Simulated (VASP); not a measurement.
# NaVS2 (R-3m) in VASP: a series of runs

NaVS2 is run at these levels: LDA; tasks: single point.

Everything below comes from runs of VASP 6.6.1. Logs are shortened: lines on timing, memory, paths and dates and some standing lists are left out, and cuts for length are marked.

## Step 1: The cell of the first run

Symmetry: R-3m, No. 166, trigonal system. The conventional cell has a = 3.195 Å, b = 3.195 Å, c = 17.210 Å, α = 90.00°, β = 90.00°, γ = 120.00°. Na (site symmetry -3m) has 6 S at 2.50 Å and 6 Na at 3.20 Å and 6 V at 3.41 Å within 3.5 Å. V (site symmetry -3m) has 6 S at 2.19 Å within 2.9 Å. S (site symmetry 3m) has 3 V at 2.19 Å and 3 Na at 2.50 Å and 9 S at 3.01 to 3.20 Å within 3.2 Å.

## Step 2: Single point, LDA (12.68 Å³/atom)

INCAR

```
PREC = Accurate
ENCUT = 520
EDIFF = 1E-6
ISMEAR = -1
SIGMA = 0.03
LREAL = F
LASPH = T
NELM = 60
ALGO = Normal
ISIF = 2
LWAVE = F
LCHARG = F
GGA = CA
NBANDS = 24
```

KPOINTS

```
Automatic mesh
0
Gamma
  11 11 11
```

POSCAR

```
NaVS2
1.0
    1.5976065675      0.9223785818      5.7367963217
   -1.5976065675      0.9223785818      5.7367963217
    0.0000000000     -1.8447571636      5.7367963217
Na V S
1 1 2
Direct
    0.5000000000      0.5000000000      0.5000000000
    0.0000000000      0.0000000000      0.0000000000
    0.2643788700      0.2643788700      0.2643788700
    0.7356211300      0.7356211300      0.7356211300
```

Potentials or basis: VASP PAW LDA potentials, release 64 (Na_pv, V_sv, S).

Launch:

```
> cat potpaw_LDA.64/Na_pv/POTCAR potpaw_LDA.64/V_sv/POTCAR potpaw_LDA.64/S/POTCAR > POTCAR
> mpirun -np 1 vasp_std > vasp.out
```

OUTCAR:

```text
PREC = Accurate
   ENCUT = 520
   EDIFF = 1E-6
   ISMEAR = -1
   LREAL = F
   LASPH = T
   NELM = 60
   ISIF = 2
   GGA = CA

 ion  position               nearest neighbor table
   1  0.500  0.500  0.500-   3 2.50   4 2.50   3 2.50   3 2.50   4 2.50   4 2.50
   2  0.000  0.000  0.000-   4 2.19   3 2.19   4 2.19   4 2.19   3 2.19   3 2.19
   3  0.264  0.264  0.264-   2 2.19   2 2.19   2 2.19   1 2.50   1 2.50   1 2.50
   4  0.736  0.736  0.736-   2 2.19   2 2.19   2 2.19   1 2.50   1 2.50   1 2.50

  LATTYP: Found a trigonal (rhomboedric) cell.
 ALAT       =     6.0261066228
 COS(alpha) =     0.8594288989

  Lattice vectors:

 A1 = (   1.5976065675,   0.9223785818,   5.7367963217)
 A2 = (  -1.5976065675,   0.9223785818,   5.7367963217)
 A3 = (   0.0000000000,  -1.8447571636,   5.7367963217)

Analysis of symmetry for initial positions (statically):
=====================================================================
 Subroutine PRICEL returns:
 Original cell was already a primitive cell.

 Routine SETGRP: Setting up the symmetry group for a
 trigonal (rhombohedral) supercell.

 Subroutine GETGRP returns: Found 12 space group operations
 (whereof 12 operations were pure point group operations)
 out of a pool of 12 trial point group operations.

The static configuration has the point symmetry D_3d.

Analysis of symmetry for dynamics (positions and initial velocities):
=====================================================================
 Subroutine PRICEL returns:
 Original cell was already a primitive cell.

 Routine SETGRP: Setting up the symmetry group for a
 trigonal (rhombohedral) supercell.

 Subroutine GETGRP returns: Found 12 space group operations
 (whereof 12 operations were pure point group operations)
 out of a pool of 12 trial point group operations.

The dynamic configuration has the point symmetry D_3d.

 Subroutine INISYM returns: Found 12 space group operations
 (whereof 12 operations are pure point group operations),
 and found     1 'primitive' translations

----------------------------------------------------------------------------------------

                                     Primitive cell

  volume of cell :      50.7224

  direct lattice vectors                    reciprocal lattice vectors
     1.597606567  0.922378582  5.736796322     0.312968168  0.180692256  0.058104439
    -1.597606567  0.922378582  5.736796322    -0.312968168  0.180692256  0.058104439
     0.000000000 -1.844757164  5.736796322     0.000000000 -0.361384512  0.058104439

  length of vectors
     6.026106623  6.026106623  6.026106623     0.366025807  0.366025807  0.366025807

  position of ions in fractional coordinates (direct lattice)
     0.500000000  0.500000000  0.500000000
     0.000000000  0.000000000  0.000000000
     0.264378870  0.264378870  0.264378870
     0.735621130  0.735621130  0.735621130

  ion indices of the primitive-cell ions
   primitive index   ion index
                 1           1
                 2           2
                 3           3
                 4           4

----------------------------------------------------------------------------------------

 KPOINTS: Automatic mesh

Automatic generation of k-mesh.
 Grid dimensions read from file:
 generate k-points for:   11   11   11

 Generating k-lattice:

  Cartesian coordinates                     Fractional coordinates (reciprocal lattice)
     0.028451652  0.016426569  0.005282222     0.090909091  0.000000000  0.000000000
    -0.028451652  0.016426569  0.005282222     0.000000000  0.090909091  0.000000000
     0.000000000 -0.032853137  0.005282222     0.000000000  0.000000000  0.090909091

  Length of vectors
     0.033275073  0.033275073  0.033275073

  Shift w.r.t. Gamma in fractional coordinates (k-lattice)
     0.000000000  0.000000000  0.000000000

 Subroutine IBZKPT returns following result:
 ===========================================

 Found    146 irreducible k-points:

 Following reciprocal coordinates:
            Coordinates               Weight
  0.000000  0.000000  0.000000      1.000000
  0.090909  0.000000 -0.000000      6.000000
  0.181818  0.000000 -0.000000      6.000000
  0.272727  0.000000  0.000000      6.000000
  0.363636  0.000000 -0.000000      6.000000
  0.454545  0.000000  0.000000      6.000000
[... 16 lines left out ...]
 -0.272727  0.181818 -0.000000     12.000000
 -0.181818  0.181818  0.000000      6.000000
 [... further k-points ...]
   k-points           NKPTS =    146   k-points in BZ     NKDIM =    146   number of bands    NBANDS=     24
   number of dos      NEDOS =    301   number of ions     NIONS =      4
   total plane-waves  NPLWV = 110592
   dimension x,y,z NGX =    48 NGY =   48 NGZ =   48
   dimension x,y,z NGXF=    96 NGYF=   96 NGZF=   96
   ions per type =               1   1   2
   NGX,Y,Z   is equivalent  to a cutoff of  13.24, 13.24, 13.24 a.u.
   NGXF,Y,Z  is equivalent  to a cutoff of  26.48, 26.48, 26.48 a.u.
 SYSTEM =  unknown system
   PREC   = accura    normal or accurate (medium, high low for compatibility)
   ISTART =      0    job   : 0-new  1-cont  2-samecut
   ICHARG =      2    charge: 1-file 2-atom 10-const
   ISPIN  =      1    spin polarized calculation?
   LNONCOLLINEAR =      F non collinear calculations
   LSORBIT =      F    spin-orbit coupling
   LASPH  =      T    aspherical Exc in radial PAW
   ENCUT  =  520.0 eV  38.22 Ry    6.18 a.u.  11.20 11.20 11.20*2*pi/ulx,y,z
   NELM   =     60;   NELMIN=  2; NELMDL= -5     # of ELM steps
   EDIFF  = 0.1E-05   stopping-criterion for ELM
   LREAL  =      F    real-space projection
   EDIFFG = 0.1E-04   stopping-criterion for IOM
   NSW    =      0    number of steps for IOM
   IBRION =     -1    ionic relax: 0-MD 1-quasi-New 2-CG
   NFREE  =      0    steps in history (QN), initial steepest desc. (CG)
   ISIF   =      2    stress and relaxation
   ISYM   =      2    0-nonsym 1-usesym 2-fastsym
   POTIM  = 0.5000    time-step for ionic-motion
   TEBEG  =    0.0;   TEEND  =   0.0 temperature during run
   PSTRESS=    0.0 pullay stress
   NELECT =      32.0000    total number of electrons
   NUPDOWN=      -1.0000    fix difference up-down
   EMIN   =  10.00;   EMAX   =-10.00  energy-range for DOS
   EFERMI =   0.00;   METHOD = LEGACY
   ISMEAR =    -1;   SIGMA  =   0.03  broadening in eV -4-tet -1-fermi 0-gaus
   EFERMI_NEDOS =   21; number of points for ismear=-14 and -15
   IALGO  =     38    algorithm
   IMIX   =      4    mixing-type and parameters
     AMIX     =   0.40;   BMIX     =  1.00
     AMIX_MAG =   1.60;   BMIX_MAG =  1.00
  volume/ion in A,a.u.               =      12.68        85.57
  Fermi-wavevector in a.u.,A,eV,Ry     =   1.404079  2.653325 26.823045  1.971438
  Thomas-Fermi vector in A             =   2.526677
   LORBIT       =      0    0 simple, 1 ext, 2 COOP (PROOUT), +10 PAW based schemes
   GGA     = CA    functional components
   LHFCALC =     F    Hartree Fock is set to
   AEXX    =    0.0000 exact exchange contribution
   IVDW    =     0    specifies the selected vdW correction
   LEPSILON=     F    determine dielectric tensor
   LRPA    =     F    only Hartree local field effects (RPA)
 non-spin polarized calculation
  energy-cutoff  :      520.00
  volume of cell :       50.72
 maximum number of plane-waves:      1383
 NGX is ok and might be reduce to    48
   NGX = 23   NGY = 23   NGZ = 23

 number of electron      31.9999997 magnetization

 Free energy of the ion-electron system (eV)
  ---------------------------------------------------
  ext. energy  EPLUGINS =         0.00000000
  ---------------------------------------------------
  free energy    TOTEN  =       -23.61284597 eV

  energy without entropy =      -23.60837596  energy(sigma->0) =      -23.61061097

 E-fermi :   9.2227     XC(G=0): -12.0114

 val. band max:        9.2167303489   @ k =  -0.1818   0.4545   0.0909
 cond. band min:       9.2311080666   @ k =   0.3636   0.2727   0.2727
 fundamental gap:      0.0143777177
 Fermi energy:         9.2226607533

 k-point     1 :       0.0000    0.0000    0.0000
  band No.  band energies     occupation
      1     -54.5779      2.00000
      2     -29.0216      2.00000
      3     -29.0216      2.00000
      4     -28.7260      2.00000
      5     -14.8602      2.00000
      6     -14.6745      2.00000
[... 16 lines left out ...]
     23      17.5847      0.00000
     24      17.5847      0.00000

 k-point     2 :       0.0909    0.0000   -0.0000
  band No.  band energies     occupation
      1     -54.5764      2.00000
      2     -29.0374      2.00000
      3     -29.0251      2.00000
      4     -28.7229      2.00000
      5     -14.8555      2.00000
      6     -14.6900      2.00000
[... 16 lines left out ...]
     23      17.3084      0.00000
     24      18.0479      0.00000

 k-point     3 :       0.1818    0.0000   -0.0000
  band No.  band energies     occupation
      1     -54.5722      2.00000
      2     -29.0798      2.00000
      3     -29.0346      2.00000
      4     -28.7146      2.00000
      5     -14.8427      2.00000
      6     -14.7309      2.00000
[... 16 lines left out ...]
     23      17.5004      0.00000
     24      18.0192      0.00000

 k-point     4 :       0.2727    0.0000    0.0000
  band No.  band energies     occupation
      1     -54.5668      2.00000
      2     -29.1347      2.00000
      3     -29.0469      2.00000
      4     -28.7038      2.00000
      5     -14.8263      2.00000
      6     -14.7829      2.00000
[... 16 lines left out ...]
     23      16.9675      0.00000
     24      18.3825      0.00000

 k-point     5 :       0.3636    0.0000   -0.0000
  band No.  band energies     occupation
      1     -54.5618      2.00000
      2     -29.1847      2.00000
      3     -29.0583      2.00000
      4     -28.6938      2.00000
      5     -14.8323      2.00000
      6     -14.8084      2.00000
[... 451 lines left out ...]
 k-point    22 :      -0.3636    0.1818   -0.0000
  band No.  band energies     occupation
      1     -54.5575      2.00000
      2     -29.1957      2.00000
      3     -29.1006      2.00000
      4     -28.6852      2.00000
      5     -14.8397      2.00000
      6     -14.7962      2.00000
[... 16 lines left out ...]
     23      17.4958      0.00000
     24      18.1493      0.00000

 k-point    23 :      -0.2727    0.1818   -0.0000
  band No.  band energies     occupation
      1     -54.5600      2.00000
      2     -29.1786      2.00000
      3     -29.0872      2.00000
      4     -28.6902      2.00000
      5     -14.8241      2.00000
      6     -14.8042      2.00000
[... 16 lines left out ...]
     23      17.6482      0.00000
     24      18.1506      0.00000

 k-point    24 :      -0.1818    0.1818    0.0000
  band No.  band energies     occupation
      1     -54.5642      2.00000
      2     -29.1481      2.00000
      3     -29.0661      2.00000
      4     -28.6986      2.00000
      5     -14.8176      2.00000
      6     -14.7957      2.00000
[... 16 lines left out ...]
     23      17.4844      0.00000
     24      18.0313      0.00000

 [... further k-points ...]
[... 5 lines left out ...]
  --------------------------------------------------------------------------------------
  -------------------------------------------------------------------------------------
  Total       10.7488607     10.7488607     14.7461008     -0.0000000      0.0000000      0.0000000
  in kB      339.5261952    339.5261952    465.7877377     -0.0000000      0.0000000      0.0000000
  external PRESSURE =     381.6133760 kB  Pullay stress =       0.0000000 kB

 VOLUME and BASIS-vectors are now :
 -----------------------------------------------------------------------------
  energy-cutoff  :      520.00
  volume of cell :       50.72
      direct lattice vectors                 reciprocal lattice vectors
     1.597606567  0.922378582  5.736796322     0.312968168  0.180692256  0.058104439
    -1.597606567  0.922378582  5.736796322    -0.312968168  0.180692256  0.058104439
     0.000000000 -1.844757164  5.736796322     0.000000000 -0.361384512  0.058104439

 POSITION                                       TOTAL-FORCE (eV/Angst)
 -----------------------------------------------------------------------------------
      0.00000      0.00000      8.60519         0.000000     -0.000000      0.000000
      0.00000      0.00000      0.00000         0.000000     -0.000000     -0.000000
      0.00000      0.00000      4.55006         0.000000      0.000000     -2.936144
      0.00000      0.00000     12.66033         0.000000     -0.000000      2.936144
 -----------------------------------------------------------------------------------
    total drift:                               -0.000000     -0.000000     -0.000000

  FREE ENERGIE OF THE ION-ELECTRON SYSTEM (eV)
  ---------------------------------------------------
  free  energy   TOTEN  =       -23.6128459685 eV

  energy  without entropy=      -23.6083759621  energy(sigma->0) =      -23.61061097
```

It took 3.4 min on 1 thread of Intel Xeon 6975P-C (Granite Rapids), shared host; peak memory 0.37 GiB.

What came out:

```
Free energy            : -23.6128 eV
Pressure               : 38.2 GPa
Largest force          : 2.936 eV/Å
Band gap on the k mesh : zero (bands 16 and 17 overlap by 0.85 eV)
```

Forces on the atoms (eV/Å):
```
Na   0.000  0.000  0.000
V    0.000  0.000  0.000
S    0.000  0.000 -2.936
S    0.000  0.000  2.936
```

Caveat: the cell stands under pressure; the run has no spin polarisation; forces of over 1 eV/Å act on the atoms, so gaps and moduli don't describe the material at rest.

[end of part 1 of 3]
